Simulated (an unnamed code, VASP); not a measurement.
## Ga2BAs3: VASP beside the unnamed code

The input INCAR:

```
ALGO = Normal
EDIFF = 1E-6
ENCUT = 500
GGA = PE
GGA_COMPAT = False
ISIF = 2
ISMEAR = 0
LASPH = True
LCHARG = False
LREAL = False
LWAVE = False
NBANDS = 31
NELM = 120
PREC = Accurate
SIGMA = 0.1
```

File KPOINTS:

```
k-points
0
Gamma
  6 6 2
```

File POSCAR:

```
Ga2BAs3
1.0
    3.8666912350      0.0000000000      0.0000000000
   -1.9333456175      3.3486528381      0.0000000000
    0.0000000000      0.0000000000      9.4692309980
Ga B As
2 1 3
Direct
    0.6666666667      0.3333333333      0.3442330554
    0.3333333333      0.6666666667      0.9885981388
    0.0000000000      0.0000000000      0.6723868945
    0.3333333333      0.6666666667      0.2472828885
    0.0000000000      0.0000000000      0.8920060740
    0.6666666667      0.3333333333      0.6054929488
```

Input for the unnamed code:

```yaml
crystal:
  lattice:
    - [3.866691235, 0.0, 0.0]
    - [-1.9333456175, 3.3486528381, 0.0]
    - [0.0, 0.0, 9.469230998]
  atoms:
    - { symbol: Ga, position: [0.6666666667, 0.3333333333, 0.3442330554] }
    - { symbol: Ga, position: [0.3333333333, 0.6666666667, 0.9885981388] }
    - { symbol: B, position: [0.0, 0.0, 0.6723868945] }
    - { symbol: As, position: [0.3333333333, 0.6666666667, 0.2472828885] }
    - { symbol: As, position: [0.0, 0.0, 0.892006074] }
    - { symbol: As, position: [0.6666666667, 0.3333333333, 0.6054929488] }
basis:
  ecutwfc: 420
kpoints:
  mp_grid: { grid: [6, 6, 2] }
hamiltonian:
  xc: pbe
scf:
  occupations: { method: gaussian, width: 0.1 }
  lower_state_search: "off"
output:
  forces: true
  stress: true
  eigenvalues: true
```

Alike in both runs: task single point; functional PBE; k mesh 6 × 6 × 2; occupations gaussian, width 0.1 eV; no spin polarisation.

```csv
,VASP,unnamed code
version,VASP 6.6.1,unnamed code
potentials or method,"VASP PAW PBE potentials, release 64 (Ga_d, B, As)","scalar-relativistic, plane waves, PAW"
plane-wave cutoff (eV),500,420
valence electrons in the cell,44,74
```

```tsv
	VASP	unnamed code	unnamed code less VASP
gap on the k mesh at the Fermi level (eV)	none	none	-
pressure (GPa)	0.0	-0.2	-0.20
traceless stress, the component that is largest in VASP (GPa)	0.61	0.56	-0.047
rms of the force components (eV/Å)	0.016	0.021	+0.0046
```

Atom by atom the forces differ by 0.010 eV/Å (rms over components). A gap of «none» marks a metal or a gap that the smearing closes. The functional is the same, so the differences come from potentials, cutoffs and numerics. VASP's potentials hold 44 valence electrons a cell and the unnamed code's 74, so a difference there can come from the potentials and not from the codes.

Run times:

- unnamed code: 9.2 s of wall time on 1 thread of an Intel Xeon Platinum 8259CL (Skylake/Cascade Lake), started by `dft run input.yaml --threads 1 --pin off --max-ram 2560MiB --backend cpu --events-out ev --progress --plain --runs-dir out`.

Each time is that of a single run on a shared host, so it is rough. A time includes anything else that the run computed. The unnamed code was a development build. These times show the scale of the cost.
